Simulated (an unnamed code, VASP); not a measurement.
Two plane-wave programs on NaAl2O3

```
Na Al O
1.0
    -1.85648    1.85648    5.06516
     1.85648   -1.85648    5.06516
     1.85648    1.85648   -5.06516
Na Al O
1 2 3
Direct
  0.50000 0.50000 0.00000
  0.82235 0.82235 0.00000
  0.17765 0.17765 0.00000
  0.25000 0.75000 0.50000
  0.75000 0.25000 0.50000
  0.00000 0.00000 0.00000
```

Alike in both runs: functional PBE; k mesh 12 × 12 × 12; occupations gaussian, width 0.1 eV; no spin polarisation.

The unnamed code relaxed the structure, and its values are those at the end. VASP's run is a single point on that final structure, the one shown.

|  | VASP | unnamed code |
| --- | --- | --- |
| version | VASP 6.6.1 | unnamed code |
| potentials or method | VASP PAW PBE potentials, release 64 (Na_pv, Al, O) | scalar-relativistic, plane waves, PAW |
| plane-wave cutoff (eV) | 520 | 420 |
| valence electrons in the cell | 31 | 33 |

```tsv
	VASP	unnamed code	unnamed code less VASP
gap on the k mesh at the Fermi level (eV)	none	none	-
pressure (GPa)	-0.1	0.0	+0.08
```

A gap of «none» marks a metal or a gap that the smearing closes. The functional is the same, so the differences come from potentials, cutoffs and numerics. VASP's potentials hold 31 valence electrons a cell and the unnamed code's 33, so a difference there can come from the potentials and not from the codes.

Cost of the runs:

|  | unnamed code | VASP |
| --- | --- | --- |
| wall time | 105 s | not given |
| run on | 1 thread | 1 core |
| processor | Arm Neoverse N1 | AMD EPYC 9R45 (Zen 5) |
| launch command | `dft run input.yaml --threads 1 --pin off --max-ram 2560MiB --backend cpu --events-out ev --progress --plain --runs-dir out` | `mpirun -np 1 vasp_std > vasp.out` |

Each time is that of a single run on a host shared with other jobs, which can slow it. The unnamed code's time covers its whole relaxation, of 4 steps. The unnamed code was a development build.
